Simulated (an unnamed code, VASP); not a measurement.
**One calculation of Al, two programs**

File INCAR:

```
SYSTEM = Al
ALGO = Normal
EDIFF = 1E-6
ENCUT = 520
GGA = CA
ISIF = 2
ISMEAR = -1
LASPH = .TRUE.
LCHARG = .FALSE.
LREAL = .FALSE.
LWAVE = .FALSE.
NBANDS = 8
NELM = 100
PREC = Accurate
SIGMA = 0.1
```

KPOINTS

```
k-points
0
G
  16 16 16
  0 0 0
```

POSCAR

```
Al
1.0
   -1.5736402313      1.5736402313      1.5736402313
    1.5736402313     -1.5736402313      1.5736402313
    1.5736402313      1.5736402313     -1.5736402313
Al
1
Direct
    0.0000000000      0.0000000000      0.0000000000
```

Input for the unnamed code:

```yaml
crystal:
  lattice:
    - [-1.5736402313, 1.5736402313, 1.5736402313]
    - [1.5736402313, -1.5736402313, 1.5736402313]
    - [1.5736402313, 1.5736402313, -1.5736402313]
  atoms:
    - { symbol: Al, position: [0.0, 0.0, 0.0] }
hamiltonian:
  xc: lda
  pseudopotentials:
    kind: paw
    paw:
      Al: "pseudopotentials/Al.paw"
basis:
  ecutwfc: 420
  fft_grid_basis: typed
kpoints:
  mp_grid: { grid: [16, 16, 16], shift: [0, 0, 0] }
magnetization:
  spin_polarized: false
scf:
  occupations: { method: fermi_dirac, width: 0.1 }
  lower_state_search: "off"
output:
  stress: true
```

Alike in both runs: task single point; functional LDA; k mesh 16 × 16 × 16; occupations fermi-dirac, width 0.1 eV; no spin polarisation.

|  | VASP | unnamed code |
| --- | --- | --- |
| version | VASP 6.6.1 | unnamed code |
| potentials or method | VASP PAW LDA potentials, release 64 (Al), cutoff 520 eV | plane waves (420 eV) with PAW, scalar-relativistic |
| valence electrons in the cell | 3 | 3 |

The unnamed code gave:

| Quantity | Value |
| --- | --- |
| pressure (GPa) | 3.1 |

Which values does VASP return?

Pressure (GPa): 3.2.

LDA's correlation is that of Perdew and Zunger in VASP and of Perdew and Wang (1992) in the unnamed code.

How long it took:

|  | unnamed code | VASP |
| --- | --- | --- |
| wall time | 0.45 s | not given |
| run on | 2 threads | 1 core |
| processor | Arm Neoverse V2 | Intel Xeon 6975P-C |
| launch command | not recorded | `mpirun -np 1 vasp_std > vasp.out` |

Each time is that of a single run on a shared host, so it is rough. A run may also have computed things that aren't shown. The unnamed code was a development build. These times show the scale of the cost.
